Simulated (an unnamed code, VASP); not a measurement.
# One calculation of Al3Cu, two programs

```
CELL_PARAMETERS angstrom
2.75565 0.00686 0.01214
0.00686 2.82830 0.00470
0.03283 0.01272 7.58822
ATOMIC_POSITIONS crystal
Al 0.97711 0.97777 0.49685
Al 0.48303 0.48989 0.23826
Al 0.47609 0.53850 0.76707
Cu 0.00950 0.01290 0.00658
```

Change from the starting cell: kmesh displaced: [8, 8, 4] Gamma-centred.

Alike in both runs: task single point; functional r2SCAN; k mesh 8 × 8 × 4; occupations gaussian, width 0.1 eV; no spin polarisation.

```csv
,VASP,unnamed code
version,VASP 6.6.1,unnamed code
potentials or method,"VASP PAW PBE potentials, release 64 (Al, Cu), cutoff 520 eV","scalar-relativistic, plane waves, PAW"
valence electrons in the cell,20,28
```

|  | VASP | unnamed code | unnamed code less VASP |
| --- | --- | --- | --- |
| gap on the k mesh at the Fermi level (eV) | none | none | - |
| pressure (GPa) | -1.5 | -1.3 | +0.17 |
| traceless stress, the component that is largest in VASP (GPa) | -0.86 | -0.90 | -0.040 |
| rms of the force components (eV/Å) | 0.243 | 0.253 | +0.0094 |

VASP's potentials were made for PBE, not for r2SCAN. Atom by atom the forces differ by 0.010 eV/Å (rms over components). A gap of «none» marks a metal or a gap that the smearing closes. With one functional, cell and mesh, what is left measures potentials, basis and numerics. VASP's potentials hold 20 valence electrons a cell and the unnamed code's 28, so a difference there can come from the potentials and not from the codes.

Cost of the runs:

|  | VASP | unnamed code |
| --- | --- | --- |
| wall time | not given | 62 s |
| run on | 1 core | 1 thread |
| processor | Intel Xeon 6975P-C (Granite Rapids) | AMD EPYC (Zen 3) |
| launch command | `mpirun -np 1 vasp_std > vasp.out` | `dft run input.yaml --threads 1 --pin off --max-ram 2560MiB --backend cpu --events-out ev --progress --plain --runs-dir out` |

Each run was timed once on a host shared with other jobs, which can slow it. A run may also have computed things that aren't shown. The unnamed code was a development build.
